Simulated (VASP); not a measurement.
A run of VASP 6.6.1 is set up as follows.

INCAR

```
  PREC = Accurate
  ENCUT = 520
  EDIFF = 1E-6
  ISMEAR = 0
  SIGMA = 0.1
  LREAL = False
  LASPH = True
  NELM = 150
  ALGO = Normal
  ISIF = 2
  LWAVE = False
  LCHARG = True
  ISPIN = 2
  MAGMOM = 4 -4
  LORBIT = 11
  LMAXMIX = 4
  GGA = PS
  LELF = True
  LVHAR = True
  ISYM = 0
  NBANDS = 19
```

File KPOINTS:

```
regular mesh
0
Gamma
  8 10 13
```

Contents of POSCAR:

```
Fe
1.0
   -1.8113300000     -1.8113300000     -3.6226600000
    1.8113300000     -1.8113300000      0.0000000000
   -1.8113300000     -1.8113300000      0.0000000000
Fe
2
Direct
    0.0000000000      0.0000000000      0.0000000000
    0.5000000000      0.5000000000      0.0000000000
```

Potentials or basis: VASP PAW PBE potentials, release 64 (Fe).

Command:

```bash
$ cat potpaw_PBE.64/Fe/POTCAR > POTCAR
$ mpirun -np 1 vasp_std > vasp.out
```

(1) Predict the site moments.

(2) Predict the pressure.

(3) Predict the band gap on the k mesh.

Answers

(1) Fe +1.90, -1.90 μB.

(2) -23.3 GPa.

(3) zero (filled and empty bands overlap).

Caveat: the stress differs along the axes, from -28 to -14 GPa; the antiferromagnetic order is the one typed at the start, and another may lie lower; the PAW data sets were made with another functional, which shifts forces and pressure a little.

Time and hardware: the PBEsol single point behind this (2 atoms in its input) took 9.1 min of wall time on one MPI rank of Intel Xeon 8259CL. The host was shared with other jobs.
